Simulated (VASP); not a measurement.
## Si62Sb (a cell with a defect): relaxation of the atoms with PBE+D3(BJ)

Si62Sb (a cell with a defect):

```xyz
63
Lattice="10.8600 0.0000 0.0000 0.0000 10.8600 0.0000 0.0000 0.0000 10.8600" Properties=species:S:1:pos:R:3 pbc="T T T"
Si    5.4300    0.0000    0.0000
Si    6.7875    1.3575    1.3575
Si    8.1450    2.7150    0.0000
Si    9.5025    4.0725    1.3575
Si    8.1450    0.0000    2.7150
Si    9.5025    1.3575    4.0725
Si    0.0000    0.0000    0.0000
Si    4.0725    4.0725    1.3575
Si    5.4300    5.4300    0.0000
Si    6.7875    6.7875    1.3575
Si    8.1450    8.1450    0.0000
Si    9.5025    9.5025    1.3575
Si    2.7150    0.0000    2.7150
Si    4.0725    1.3575    4.0725
Si    5.4300    2.7150    2.7150
Si    6.7875    4.0725    4.0725
Si    8.1450    5.4300    2.7150
Si    9.5025    6.7875    4.0725
Si    5.4300    0.0000    5.4300
Si    6.7875    1.3575    6.7875
Si    8.1450    2.7150    5.4300
Si    9.5025    4.0725    6.7875
Si    8.1450    0.0000    8.1450
Si    9.5025    1.3575    9.5025
Si    0.0000    5.4300    0.0000
Si    1.3575    6.7875    1.3575
Si    2.7150    8.1450    0.0000
Si    4.0725    9.5025    1.3575
Si    0.0000    2.7150    2.7150
Si    1.3575    4.0725    4.0725
Si    2.7150    5.4300    2.7150
Si    4.0725    6.7875    4.0725
Si    5.4300    8.1450    2.7150
Si    6.7875    9.5025    4.0725
Si    0.0000    0.0000    5.4300
Si    1.3575    1.3575    6.7875
Si    2.7150    2.7150    5.4300
Si    4.0725    4.0725    6.7875
Si    5.4300    5.4300    5.4300
Si    6.7875    6.7875    6.7875
Si    8.1450    8.1450    5.4300
Si    9.5025    9.5025    6.7875
Si    2.7150    0.0000    8.1450
Si    4.0725    1.3575    9.5025
Si    5.4300    2.7150    8.1450
Si    6.7875    4.0725    9.5025
Si    8.1450    5.4300    8.1450
Si    9.5025    6.7875    9.5025
Si    0.0000    8.1450    2.7150
Si    1.3575    9.5025    4.0725
Si    0.0000    5.4300    5.4300
Si    1.3575    6.7875    6.7875
Si    2.7150    8.1450    5.4300
Si    4.0725    9.5025    6.7875
Si    0.0000    2.7150    8.1450
Si    1.3575    4.0725    9.5025
Si    2.7150    5.4300    8.1450
Si    4.0725    6.7875    9.5025
Si    5.4300    8.1450    8.1450
Si    6.7875    9.5025    9.5025
Si    0.0000    8.1450    8.1450
Si    1.3575    9.5025    9.5025
Sb    2.7150    2.7150    0.0000
```

| Property | Result |
| --- | --- |
| Program | VASP 6.6.1 |
| Task | relaxation of the atoms |
| Functional | PBE |
| Dispersion | D3(BJ) |
| Potentials or basis | VASP PAW PBE potentials, release 64 (Si, Sb) |
| Cutoff | 520 eV |
| k mesh | 1 × 1 × 1 |
| Occupations | gaussian, width 0.02 eV |
| Spin | no spin polarisation |
| Dipole correction | no |
| Charge | -1 |
| Further INCAR settings | LREAL = Auto; ALGO = Normal; EDIFF = 1e-07; IBRION = 2; EDIFFG = -0.03; NSW = 80; NELECT = 254.0 |

| Property | Result |
| --- | --- |
| Energy gained by relaxing | 18.8 meV/atom |
| Ionic steps | 23 |
| Largest force after relaxing | 0.028 eV/Å |
| Dispersion energy per atom | -0.319 eV |

Forces in eV/Å, atoms in the order of the input:
```
Si  -0.004  0.001  0.000
Si   0.008  0.008 -0.008
Si  -0.003  0.000  0.000
Si  -0.007  0.007 -0.011
Si  -0.018 -0.004  0.004
Si   0.008  0.006 -0.008
Si   0.007  0.007 -0.022
Si  -0.017 -0.017 -0.001
Si   0.005  0.005  0.001
Si   0.008  0.008 -0.015
Si   0.005  0.005  0.025
Si   0.008  0.008 -0.006
Si   0.022  0.007 -0.007
Si   0.007  0.011  0.007
Si  -0.004  0.000 -0.001
Si   0.004  0.000 -0.011
Si  -0.012 -0.022 -0.007
Si   0.011  0.013 -0.011
Si  -0.022  0.007  0.012
Si   0.008  0.015 -0.008
Si   0.005 -0.025 -0.005
Si   0.011  0.000 -0.004
Si  -0.012  0.007  0.022
Si  -0.007  0.011 -0.007
Si   0.001 -0.004  0.000
Si   0.008  0.008 -0.008
Si   0.000 -0.003  0.000
Si   0.007 -0.007 -0.011
Si   0.007  0.022 -0.007
Si   0.011  0.007  0.007
Si   0.000 -0.004 -0.001
Si   0.000  0.004 -0.011
Si  -0.022 -0.012 -0.007
Si   0.013  0.011 -0.011
Si  -0.004 -0.004  0.018
Si   0.008  0.008 -0.008
Si   0.000  0.000  0.003
Si   0.000  0.000  0.004
Si  -0.019 -0.019  0.008
Si  -0.008 -0.008  0.008
Si  -0.008 -0.008  0.008
Si   0.011  0.011 -0.013
Si   0.000  0.001  0.004
Si  -0.017  0.001  0.017
Si   0.005 -0.001 -0.005
Si  -0.004  0.000  0.000
Si  -0.008 -0.019  0.019
Si   0.011  0.004  0.000
Si  -0.004 -0.018  0.004
Si   0.006  0.008 -0.008
Si   0.007 -0.022  0.012
Si   0.015  0.008 -0.008
Si  -0.025  0.005 -0.005
Si   0.000  0.011 -0.004
Si   0.001  0.000  0.004
Si   0.001 -0.017  0.017
Si  -0.001  0.005 -0.005
Si   0.000 -0.004  0.000
Si  -0.019 -0.008  0.019
Si   0.004  0.011  0.000
Si   0.007 -0.012  0.022
Si   0.011 -0.007 -0.007
Sb  -0.011 -0.011  0.011
```

The path:
```
step  energy change (eV)  largest force (eV/Å)  pressure (GPa)
   1              0.0000                3.2399            1.93
   2             -0.9116                1.2677            1.55
   3             -0.9474                0.8240            1.49
   4             -1.0510                0.5953            1.42
   5             -1.0645                0.4862            1.39
   6             -1.1077                0.3164            1.35
   7             -1.1228                0.1894            1.31
   8             -1.1510                0.1272            1.29
   9             -1.1585                0.1050            1.27
  10             -1.1695                0.0708            1.25
  11             -1.1701                0.0880            1.25
  12             -1.1731                0.0406            1.24
  13             -1.1731                0.0436            1.24
  14             -1.1752                0.0381            1.24
  15             -1.1758                0.0409            1.23
  16             -1.1774                0.0424            1.23
  17             -1.1778                0.0462            1.23
  18             -1.1796                0.0381            1.24
  19             -1.1801                0.0398            1.25
  20             -1.1812                0.0440            1.25
  21             -1.1827                0.0547            1.25
  22             -1.1839                0.0354            1.25
  23             -1.1844                0.0278            1.25
```

Levels at points of the mesh, in eV from the Fermi level:
```csv
k point,band 125,band 126,band 127,band 128,band 129,band 130,band 131,band 132
"(0.00, 0.00, 0.00)",-0.94,-0.28,0.00,0.00,0.08,0.08,0.10,0.20
```

Wall time 16 min on 1 × NVIDIA H100 80GB with 1 thread of AMD EPYC 7R13 Processor (Zen 3), with other jobs on the host, peak memory 1.8 GiB.

Caveat: the k points lie up to 0.58 Å⁻¹ apart; the cell carries a net charge on a neutralising background, which shifts energy and pressure; the cell is charged against a uniform background, so pressure and absolute levels hang on convention; spin-orbit coupling is left out, which moves the levels of the heavy elements.
